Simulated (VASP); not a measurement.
A run of VASP 6.6.1:

File INCAR:

```
  ALGO = Normal
  EDIFF = 1E-6
  ENCUT = 500
  GGA = PE
  GGA_COMPAT = F
  ISIF = 2
  ISMEAR = 0
  LASPH = T
  LCHARG = F
  LREAL = F
  LWAVE = F
  NBANDS = 25
  NELM = 120
  PREC = Accurate
  SIGMA = 0.2
```

File KPOINTS:

```
k-points
0
Gamma
  4 4 4
```

POSCAR

```
ScB2P3
1.0
    5.4024418618      0.0000000000      0.0000000000
   -2.7012209309      4.6786518948      0.0000000000
    0.0000000000      0.0000000000      2.9651658779
Sc B P
1 2 3
Direct
    0.0000000000      0.0000000000      0.0000000000
    0.6666666667      0.3333333333      0.0000000000
    0.3333333333      0.6666666667      0.0000000000
    0.5000000000      0.0000000000      0.5000000000
    0.5000000000      0.5000000000      0.5000000000
    0.0000000000      0.5000000000      0.5000000000
```

Potentials or basis: VASP PAW PBE potentials, release 64 (Sc_sv, B, P).

Run with:

```sh
$ cat potpaw_PBE.64/Sc_sv/POTCAR potpaw_PBE.64/B/POTCAR potpaw_PBE.64/P/POTCAR > POTCAR
$ mpirun -np 1 vasp_std > vasp.out
```

Hardware: 1 thread of Intel Xeon 8259CL, with other jobs on the host.

Q: Estimate the wall time of this run.

A: Wall time 36 s on 1 thread of Intel Xeon 8259CL (shared host), peak memory 0.19 GiB. Counts: scf iterations 13, k points 12.
